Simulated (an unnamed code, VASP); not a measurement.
# Two plane-wave programs on CdF2

POSCAR

```
CdF2
1.0
    0.1631095830      2.7611051209      2.7611051209
    2.7611051209      0.1631095830      2.7611051209
    2.7611051209      2.7611051209      0.1631095830
Cd F
1 2
Direct
    0.0000000000      0.0000000000      0.0000000000
    0.2472295944      0.2472295944      0.2472295944
    0.7527704056      0.7527704056      0.7527704056
```

The input INCAR.step1:

```
ALGO = Normal
EDIFF = 1E-5
ENCUT = 770
GGA = PE
GGA_COMPAT = False
ISMEAR = 0
LASPH = True
LCHARG = False
LREAL = False
LWAVE = True
NBANDS = 24
NELM = 120
PREC = Accurate
SIGMA = 0.01
```

Contents of INCAR.step2:

```
ALGO = Normal
EDIFF = 1E-6
ENCUT = 770
GGA_COMPAT = False
ISIF = 2
ISMEAR = 0
ISTART = 1
LASPH = True
LCHARG = False
LMIXTAU = True
LREAL = False
LWAVE = False
METAGGA = R2SCAN
NBANDS = 24
NELM = 120
PREC = Accurate
SIGMA = 0.01
```

The input KPOINTS:

```
k-points
0
Gamma
  8 8 8
```

Input for the unnamed code:

```yaml
crystal:
  lattice:
    - [0.163109583, 2.7611051209, 2.7611051209]
    - [2.7611051209, 0.163109583, 2.7611051209]
    - [2.7611051209, 2.7611051209, 0.163109583]
  atoms:
    - { symbol: Cd, position: [0.0, 0.0, 0.0] }
    - { symbol: F, position: [0.2472295944, 0.2472295944, 0.2472295944] }
    - { symbol: F, position: [0.7527704056, 0.7527704056, 0.7527704056] }
kpoints:
  mp_grid: { grid: [8, 8, 8] }
  band_path:
    path:
      - [0.0, 0.0, 0.0]
      - [0.5, 0.0, 0.5]
      - [0.625, 0.25, 0.625]
      - [0.375, 0.375, 0.75]
      - [0.5, 0.5, 0.5]
      - [0.5, 0.25, 0.75]
      - [0.265625, -0.5, -0.270833]
    npoints: 1
hamiltonian:
  xc: r2scan
scf:
  occupations: { method: fixed }
  n_extra_bands: 4
output:
  forces: true
  stress: true
  eigenvalues: true
```

Change from the starting cell: epitaxial_111 strain -3.6%.

Alike in both runs: task single point; functional r2SCAN; k mesh 8 × 8 × 8; no spin polarisation.

```csv
,VASP,unnamed code
version,VASP 6.6.1,unnamed code
potentials or method,"VASP PAW PBE potentials, release 64 (Cd_sv_GW, F)","plane waves, PAW"
plane-wave cutoff (eV),770,500
occupations,"gaussian, width 0.01 eV",fixed
valence electrons in the cell,34,34
```

```tsv
	VASP	unnamed code	unnamed code less VASP
gap on the k mesh at the Fermi level (eV)	3.87	3.87	+0.005
pressure (GPa)	2.4	2.8	+0.44
traceless stress, the component that is largest in VASP (GPa)	-1.43	-1.40	+0.029
```

VASP's potentials were made for PBE, not for r2SCAN.

Run times:

|  | unnamed code | VASP |
| --- | --- | --- |
| wall time | 3.8 s | not given |
| run on | 4 threads | 1 core |
| processor | Arm Neoverse N1 | Intel Xeon Platinum 8259CL (Skylake/Cascade Lake) |
| launch command | `dft run input.yaml --threads 4 --pin off --max-ram 3686MiB --backend cpu --events-out ev --progress --plain --runs-dir out` | `mpirun -np 1 vasp_std > vasp.out` |

Each time is that of a single run on a shared host, so it is rough. A time includes anything else that the run computed. The unnamed code was a development build. These times show the scale of the cost.
